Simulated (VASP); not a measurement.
# Ga2N (Fm-3m) in VASP: a series of runs

The runs below take Ga2N through single point, with PBE.

Everything below comes from runs of VASP 6.6.1. Logs are shortened: lines on timing, memory, paths and dates and some standing lists are left out, and cuts for length are marked.

### Step 1. The cell of the first run

The structure is cubic, space group Fm-3m (No. 225). The conventional cell has a = 6.087 Å, b = 6.087 Å, c = 6.087 Å, α = 90.00°, β = 90.00°, γ = 90.00°. Within 3.5 Å of Ga (site symmetry -43m) lie 4 N at 2.64 Å and 6 Ga at 3.04 Å. Within 3.5 Å of N (site symmetry m-3m) lie 8 Ga at 2.64 Å.

The cell was generated, and may not be a known phase.

### Step 2. Single point, PBE

INCAR reads:

```
SYSTEM = Ga2N
PREC     = Accurate       ! precision mode
ENCUT    = 600            ! plane-wave cutoff, eV
EDIFF    = 1E-6           ! SCF threshold, eV
ISMEAR   = 0              ! smearing method
SIGMA    = 0.1            ! smearing width, eV
LREAL    = .False.        ! projectors in reciprocal space
LASPH    = .True.         ! aspherical terms in the spheres
NELM     = 120            ! most SCF steps
ALGO     = Normal         ! electronic algorithm
ISIF     = 2              ! what is computed and relaxed
LWAVE    = .False.        ! write WAVECAR
LCHARG   = .False.        ! write CHGCAR
GGA      = PE             ! functional
NBANDS   = 22             ! bands
GGA_COMPAT= .False.
```

KPOINTS reads:

```
Automatic mesh
0
Gamma
  6 6 6
  0 0 0
```

POSCAR reads:

```
Ga2N
1.0
    0.0000000000      3.0433669800      3.0433669800
    3.0433669800      0.0000000000      3.0433669800
    3.0433669800      3.0433669800      0.0000000000
Ga N
2 1
Direct
    0.2500000000      0.2500000000      0.2500000000
    0.7500000000      0.7500000000      0.7500000000
    0.5000000000      0.5000000000      0.5000000000
```

Potentials or basis: VASP PAW PBE potentials, release 64 (Ga_d, N).

Started as:

```
cat potpaw_PBE.64/Ga_d/POTCAR potpaw_PBE.64/N/POTCAR > POTCAR
mpirun -np 1 vasp_std > vasp.out
```

OUTCAR:

```text
SYSTEM = Ga2N
   PREC = Accurate
   ENCUT = 600
   EDIFF = 1E-6
   ISMEAR = 0
   LREAL = .False.
   LASPH = .True.
   NELM = 120
   ISIF = 2
   GGA = PE

 ion  position               nearest neighbor table
   1  0.250  0.250  0.250-
   2  0.750  0.750  0.750-
   3  0.500  0.500  0.500-

  LATTYP: Found a face centered cubic cell.
 ALAT       =     6.0867339600

  Lattice vectors:

 A1 = (   0.0000000000,   3.0433669800,   3.0433669800)
 A2 = (   3.0433669800,   0.0000000000,   3.0433669800)
 A3 = (   3.0433669800,   3.0433669800,   0.0000000000)

Analysis of symmetry for initial positions (statically):
=====================================================================
 Subroutine PRICEL returns:
 Original cell was already a primitive cell.

 Routine SETGRP: Setting up the symmetry group for a
 face centered cubic supercell.

 Subroutine GETGRP returns: Found 48 space group operations
 (whereof 48 operations were pure point group operations)
 out of a pool of 48 trial point group operations.

The static configuration has the point symmetry O_h .

Analysis of symmetry for dynamics (positions and initial velocities):
=====================================================================
 Subroutine PRICEL returns:
 Original cell was already a primitive cell.

 Routine SETGRP: Setting up the symmetry group for a
 face centered cubic supercell.

 Subroutine GETGRP returns: Found 48 space group operations
 (whereof 48 operations were pure point group operations)
 out of a pool of 48 trial point group operations.

The dynamic configuration has the point symmetry O_h .

 Subroutine INISYM returns: Found 48 space group operations
 (whereof 48 operations are pure point group operations),
 and found     1 'primitive' translations

----------------------------------------------------------------------------------------

                                     Primitive cell

  volume of cell :      56.3758

  direct lattice vectors                    reciprocal lattice vectors
     0.000000000  3.043366980  3.043366980    -0.164291721  0.164291721  0.164291721
     3.043366980  0.000000000  3.043366980     0.164291721 -0.164291721  0.164291721
     3.043366980  3.043366980  0.000000000     0.164291721  0.164291721 -0.164291721

  length of vectors
     4.303970858  4.303970858  4.303970858     0.284561609  0.284561609  0.284561609

  position of ions in fractional coordinates (direct lattice)
     0.250000000  0.250000000  0.250000000
     0.750000000  0.750000000  0.750000000
     0.500000000  0.500000000  0.500000000

  ion indices of the primitive-cell ions
   primitive index   ion index
                 1           1
                 2           2
                 3           3

----------------------------------------------------------------------------------------

 KPOINTS: Automatic mesh

Automatic generation of k-mesh.
 Grid dimensions read from file:
 generate k-points for:    6    6    6

 Generating k-lattice:

  Cartesian coordinates                     Fractional coordinates (reciprocal lattice)
    -0.027381954  0.027381954  0.027381954     0.166666667  0.000000000  0.000000000
     0.027381954 -0.027381954  0.027381954     0.000000000  0.166666667  0.000000000
     0.027381954  0.027381954 -0.027381954     0.000000000  0.000000000  0.166666667

  Length of vectors
     0.047426935  0.047426935  0.047426935

  Shift w.r.t. Gamma in fractional coordinates (k-lattice)
     0.000000000  0.000000000  0.000000000

 Subroutine IBZKPT returns following result:
 ===========================================

 Found     16 irreducible k-points:

 Following reciprocal coordinates:
            Coordinates               Weight
  0.000000  0.000000  0.000000      1.000000
  0.166667  0.000000  0.000000      8.000000
  0.333333  0.000000  0.000000      8.000000
  0.500000  0.000000  0.000000      4.000000
  0.166667  0.166667  0.000000      6.000000
  0.333333  0.166667  0.000000     24.000000
[... 8 lines left out ...]
 -0.333333  0.333333  0.166667     24.000000
 -0.333333  0.500000  0.166667     12.000000
   k-points           NKPTS =     16   k-points in BZ     NKDIM =     16   number of bands    NBANDS=     22
   number of dos      NEDOS =    301   number of ions     NIONS =      3
   total plane-waves  NPLWV =  46656
   dimension x,y,z NGX =    36 NGY =   36 NGZ =   36
   dimension x,y,z NGXF=    72 NGYF=   72 NGZF=   72
   ions per type =               2   1
   NGX,Y,Z   is equivalent  to a cutoff of  13.91, 13.91, 13.91 a.u.
   NGXF,Y,Z  is equivalent  to a cutoff of  27.81, 27.81, 27.81 a.u.
 SYSTEM =  Ga2N
   PREC   = accura    normal or accurate (medium, high low for compatibility)
   ISTART =      0    job   : 0-new  1-cont  2-samecut
   ICHARG =      2    charge: 1-file 2-atom 10-const
   ISPIN  =      1    spin polarized calculation?
   LNONCOLLINEAR =      F non collinear calculations
   LSORBIT =      F    spin-orbit coupling
[... 69 lines left out ...]
     22      10.3946      0.00000

 k-point     2 :       0.1667    0.0000    0.0000
  band No.  band energies     occupation
      1     -11.3166      2.00000
      2     -11.3166      2.00000
      3     -11.2859      2.00000
      4     -11.2516      2.00000
      5     -11.2516      2.00000
      6     -11.1241      2.00000
[... 14 lines left out ...]
     21       9.5008      0.00000
     22       9.8627      0.00000

 k-point     3 :       0.3333    0.0000    0.0000
  band No.  band energies     occupation
      1     -11.3086      2.00000
      2     -11.2668      2.00000
      3     -11.2668      2.00000
      4     -11.2201      2.00000
      5     -11.2201      2.00000
      6     -11.1579      2.00000
[... 14 lines left out ...]
     21       8.9677      0.00000
     22      10.0801      0.00000

 k-point     4 :       0.5000    0.0000    0.0000
  band No.  band energies     occupation
      1     -11.3116      2.00000
      2     -11.2016      2.00000
      3     -11.2016      2.00000
      4     -11.1964      2.00000
      5     -11.1964      2.00000
      6     -11.1796      2.00000
[... 14 lines left out ...]
     21       9.0764      0.00000
     22       9.6919      0.00000

 k-point     5 :       0.1667    0.1667    0.0000
  band No.  band energies     occupation
      1     -11.3307      2.00000
      2     -11.3103      2.00000
      3     -11.2945      2.00000
      4     -11.2398      2.00000
      5     -11.2398      2.00000
      6     -11.1289      2.00000
[... 14 lines left out ...]
     21      11.1680      0.00000
     22      11.1680      0.00000

 k-point     6 :       0.3333    0.1667    0.0000
  band No.  band energies     occupation
      1     -11.3373      2.00000
      2     -11.3102      2.00000
      3     -11.2469      2.00000
      4     -11.2156      2.00000
      5     -11.2108      2.00000
      6     -11.1555      2.00000
[... 14 lines left out ...]
     21      10.6370      0.00000
     22      11.2015      0.00000

 k-point     7 :       0.5000    0.1667    0.0000
  band No.  band energies     occupation
      1     -11.3371      2.00000
      2     -11.2599      2.00000
      3     -11.2186      2.00000
      4     -11.1965      2.00000
      5     -11.1841      2.00000
      6     -11.1829      2.00000
[... 124 lines left out ...]
      6     -11.1559      2.00000
[... 14 lines left out ...]
     21      11.0500      0.00000
     22      13.1268      0.00000

 k-point    13 :       0.5000    0.5000    0.0000
  band No.  band energies     occupation
      1     -11.4061      2.00000
      2     -11.3195      2.00000
      3     -11.2454      2.00000
      4     -11.1794      2.00000
      5     -11.1777      2.00000
      6     -11.1777      2.00000
[... 14 lines left out ...]
     21      12.2202      0.00000
     22      12.2202      0.00000

 k-point    14 :       0.5000    0.3333    0.1667
  band No.  band energies     occupation
      1     -11.3566      2.00000
      2     -11.2965      2.00000
      3     -11.2086      2.00000
      4     -11.2044      2.00000
      5     -11.1940      2.00000
      6     -11.1857      2.00000
[... 14 lines left out ...]
     21      11.0814      0.00000
     22      12.6950      0.00000

 k-point    15 :      -0.3333    0.3333    0.1667
  band No.  band energies     occupation
      1     -11.3574      2.00000
      2     -11.2611      2.00000
      3     -11.2611      2.00000
      4     -11.2178      2.00000
      5     -11.1755      2.00000
      6     -11.1745      2.00000
[... 14 lines left out ...]
     21      11.7925      0.00000
     22      12.4516      0.00000

 k-point    16 :      -0.3333    0.5000    0.1667
  band No.  band energies     occupation
      1     -11.3806      2.00000
      2     -11.2920      2.00000
      3     -11.2565      2.00000
      4     -11.2108      2.00000
      5     -11.1746      2.00000
      6     -11.1686      2.00000
[... 14 lines left out ...]
     21      12.5925      0.00000
     22      12.6215      0.00000

------------------------ aborting loop because EDIFF is reached ----------------------------------------

  FORCE on cell =-STRESS in cart. coord.  units (eV):
  Direction    XX          YY          ZZ          XY          YZ          ZX
  --------------------------------------------------------------------------------------
  -------------------------------------------------------------------------------------
  Total       -3.3321179     -3.3321179     -3.3321179     -0.0000000      0.0000000     -0.0000000
  in kB      -94.6973835    -94.6973835    -94.6973835     -0.0000000      0.0000000     -0.0000000
  external PRESSURE =     -94.6973835 kB  Pullay stress =       0.0000000 kB

 VOLUME and BASIS-vectors are now :
 -----------------------------------------------------------------------------
  energy-cutoff  :      600.00
  volume of cell :       56.38
      direct lattice vectors                 reciprocal lattice vectors
     0.000000000  3.043366980  3.043366980    -0.164291721  0.164291721  0.164291721
     3.043366980  0.000000000  3.043366980     0.164291721 -0.164291721  0.164291721
     3.043366980  3.043366980  0.000000000     0.164291721  0.164291721 -0.164291721

 POSITION                                       TOTAL-FORCE (eV/Angst)
 -----------------------------------------------------------------------------------
      1.52168      1.52168      1.52168         0.000000      0.000000     -0.000000
      4.56505      4.56505      4.56505        -0.000000     -0.000000     -0.000000
      3.04337      3.04337      3.04337         0.000000      0.000000      0.000000
 -----------------------------------------------------------------------------------
    total drift:                                0.000000      0.000000      0.000000

  FREE ENERGIE OF THE ION-ELECTRON SYSTEM (eV)
  ---------------------------------------------------
  free  energy   TOTEN  =       -11.4870794770 eV

  energy  without entropy=      -11.4858151156  energy(sigma->0) =      -11.48644730
```

It took 37 s on 1 thread of Intel Xeon 8481C, shared host; peak memory 0.2 GiB.

Results:

```
Free energy            : -11.4871 eV
Pressure               : -9.5 GPa
Band gap on the k mesh : zero (an odd number of electrons rules out a gap without spin polarisation)
```

Caveat: the cell stands under tension.

### Step 3. Single point, PBE, collinear spin, ferromagnetic start

This run uses another cell than the first one, of 15.31 Å³/atom.

INCAR reads:

```
PREC     = Accurate       # precision mode
ENCUT    = 600            # plane-wave cutoff, eV
EDIFF    = 1E-6           # SCF threshold, eV
ISMEAR   = 0              # smearing method
SIGMA    = 0.1            # smearing width, eV
LREAL    = F              # projectors in reciprocal space
LASPH    = T              # aspherical terms in the spheres
NELM     = 200            # most SCF steps
ALGO     = Normal         # electronic algorithm
ISIF     = 2              # what is computed and relaxed
LWAVE    = F              # write WAVECAR
LCHARG   = F              # write CHGCAR
ISPIN    = 2              # spin polarisation
MAGMOM   = 0 0 1          # initial moments
LORBIT   = 11             # projections on sites
GGA      = PE             # functional
NBANDS   = 26             # bands
GGA_COMPAT= F
```

KPOINTS reads:

```
Automatic mesh
0
Gamma
  6 6 6
```

POSCAR reads:

```
Ga2N
1.0
    0.0000000000      2.8422251172      2.8422251172
    2.8422251172      0.0000000000      2.8422251172
    2.8422251172      2.8422251172      0.0000000000
Ga N
2 1
Direct
    0.2500000000      0.2500000000      0.2500000000
    0.7500000000      0.7500000000      0.7500000000
    0.5000000000      0.5000000000      0.5000000000
```

Potentials or basis: VASP PAW PBE potentials, release 64 (Ga_d, N).

Started as:

```
cat potpaw_PBE.64/Ga_d/POTCAR potpaw_PBE.64/N/POTCAR > POTCAR
mpirun -np 1 vasp_std > vasp.out
```

Wall time 56 s (1 thread of Intel Xeon 8481C, shared host); peak memory 0.22 GiB.

It converged, with:

```
Free energy                                           : -11.8502 eV
Pressure                                              : 0.0 GPa
Net moment                                            : 0.00 μB per cell
Valence electrons inside the program's atomic spheres : Ga 11.50; N 3.45
```

Levels at points of the mesh, in eV from the Fermi level:
Spin up:
```tsv
k point	band 11	band 12	band 13	band 14	band 15	band 16	band 17	band 18	band 19	band 20
(0.00, 0.00, 0.00)	-14.54	-5.91	-2.46	-2.46	-2.46	1.79	1.79	1.79	2.00	7.66
(0.50, 0.00, 0.00)	-13.69	-8.04	-4.15	-3.12	-3.12	1.82	2.63	2.63	4.28	6.54
(0.50, 0.50, 0.00)	-13.44	-7.75	-4.41	-4.41	-2.58	-1.57	1.95	4.23	4.23	8.73
```
Spin down:
```
           k point  band 11  band 12  band 13  band 14  band 15  band 16  band 17  band 18  band 19  band 20
(0.00, 0.00, 0.00)   -14.54    -5.91    -2.46    -2.46    -2.46     1.79     1.79     1.79     2.00     7.66
(0.50, 0.00, 0.00)   -13.69    -8.04    -4.15    -3.12    -3.12     1.82     2.63     2.63     4.28     6.54
(0.50, 0.50, 0.00)   -13.44    -7.75    -4.41    -4.41    -2.58    -1.57     1.95     4.23     4.23     8.73
```

### Step 4. Single point, PBE, collinear spin, ferromagnetic start

INCAR reads:

```
ALGO = Normal
EDIFF = 1E-6
ENCUT = 600
GGA = PE
GGA_COMPAT = False
ISIF = 2
ISMEAR = 0
ISPIN = 2
LASPH = True
LCHARG = False
LORBIT = 11
LREAL = False
LWAVE = False
MAGMOM = 0 0 1
NBANDS = 26
NELM = 200
PREC = Accurate
SIGMA = 0.1
```

KPOINTS reads:

```
k-points
0
Gamma
  6 6 6
```

POSCAR reads:

```
Ga2N
1.0
    0.0000000000      3.0433669800      3.0433669800
    3.0433669800      0.0000000000      3.0433669800
    3.0433669800      3.0433669800      0.0000000000
Ga N
2 1
Direct
    0.2500000000      0.2500000000      0.2500000000
    0.7500000000      0.7500000000      0.7500000000
    0.5000000000      0.5000000000      0.5000000000
```

Started as:

```
cat potpaw_PBE.64/Ga_d/POTCAR potpaw_PBE.64/N/POTCAR > POTCAR
mpirun -np 1 vasp_std > vasp.out
```

Wall time 75 s (1 thread of Intel Xeon 8481C, shared host); peak memory 0.25 GiB.

It converged, with:

| Quantity | Value |
| --- | --- |
| Free energy | -11.4871 eV |
| Pressure | -9.5 GPa |
| Net moment | 0.00 μB per cell |
| Valence electrons inside the program's atomic spheres | Ga 11.39; N 3.38 |

Levels at points of the mesh, in eV from the Fermi level:
Spin up:
```
           k point  band 12  band 13  band 14  band 15  band 16  band 17  band 18  band 19
(0.00, 0.00, 0.00)    -5.91    -1.78    -1.78    -1.78     0.42     1.84     1.84     1.84
(0.50, 0.00, 0.00)    -6.80    -4.23    -2.32    -2.32     1.32     2.63     2.63     3.76
(0.50, 0.50, 0.00)    -6.74    -3.34    -3.34    -2.87    -1.05     1.42     3.71     3.71
```
Spin down:
```
           k point  band 11  band 12  band 13  band 14  band 15  band 16  band 17  band 18  band 19  band 20
(0.00, 0.00, 0.00)   -13.72    -5.91    -1.78    -1.78    -1.78     0.42     1.84     1.84     1.84     6.96
(0.50, 0.00, 0.00)   -12.99    -6.80    -4.23    -2.32    -2.32     1.32     2.63     2.63     3.76     5.65
(0.50, 0.50, 0.00)   -12.80    -6.74    -3.34    -3.34    -2.87    -1.05     1.42     3.71     3.71     7.83
```

Caveat: the cell stands under tension.

### Step 5. Single point, PBE

This run uses another cell than the first one, of 15.45 Å³/atom.

INCAR reads:

```
  ALGO = Normal
  EDIFF = 1E-6
  ENCUT = 600
  GGA = PE
  GGA_COMPAT = F
  ISIF = 2
  ISMEAR = 1
  LASPH = T
  LCHARG = F
  LREAL = F
  LWAVE = F
  NBANDS = 22
  NELM = 120
  PREC = Accurate
  SIGMA = 0.1
```

KPOINTS reads:

```
k-points
0
Gamma
  14 14 14
```

POSCAR reads:

```
Ga2N
1.0
    0.0000000000      2.8510549594      2.8510549594
    2.8510549594      0.0000000000      2.8510549594
    2.8510549594      2.8510549594      0.0000000000
Ga N
2 1
Direct
    0.2500000000      0.2500000000      0.2500000000
    0.7500000000      0.7500000000      0.7500000000
    0.5000000000      0.5000000000      0.5000000000
```

Started as:

```
cat potpaw_PBE.64/Ga_d/POTCAR potpaw_PBE.64/N/POTCAR > POTCAR
mpirun -np 1 vasp_std > vasp.out
```

Run time: 88 s. Hardware: 1 thread of Intel Xeon 8481C, shared host; peak memory 0.26 GiB.

It converged, with:

```yaml
Free_energy: -11.8011 eV
Pressure: 0.1 GPa
Band_gap_on_the_k_mesh: zero (an odd number of electrons rules out a gap without spin polarisation)
```

Levels at points of the mesh, in eV from the Fermi level:
| k point | band 12 | band 13 | band 14 | band 15 | band 16 | band 17 | band 18 | band 19 | band 20 | band 21 |
| --- | --- | --- | --- | --- | --- | --- | --- | --- | --- | --- |
| (0.00, 0.00, 0.00) | -6.18 | -2.70 | -2.70 | -2.70 | 1.52 | 1.52 | 1.52 | 1.66 | 7.36 | 7.36 |
| (0.50, 0.00, 0.00) | -8.24 | -4.42 | -3.35 | -3.35 | 1.53 | 2.36 | 2.36 | 3.98 | 6.22 | 6.22 |
| (0.50, 0.50, 0.00) | -7.97 | -4.63 | -4.63 | -2.86 | -1.82 | 1.65 | 3.94 | 3.94 | 8.41 | 9.89 |

### Step 6. The runs side by side

```tsv
spin	cell	k mesh	smearing	gap on the mesh (eV)	pressure (GPa)	moment (μB)
off	a = 4.304 Å, angles 60.0°, 3 atoms	6 × 6 × 6	gaussian 0.1 eV	none	-9.5	-
collinear, ferromagnetic start	a = 4.020 Å, angles 60.0°, 3 atoms	6 × 6 × 6	gaussian 0.1 eV	none	0.0	0.00
collinear, ferromagnetic start	a = 4.304 Å, angles 60.0°, 3 atoms	6 × 6 × 6	gaussian 0.1 eV	none	-9.5	0.00
off	a = 4.032 Å, angles 60.0°, 3 atoms	14 × 14 × 14	methfessel-paxton 0.1 eV	none	0.1	-
```

Alike in all rows: task single point; level PBE; potentials or basis VASP PAW PBE potentials, release 64 (Ga_d, N); cutoff (eV) 600.

Caveats: the cell stands under tension (at least some runs).

Total energies depend on the potentials used, so only differences within one code and one set of settings carry meaning.
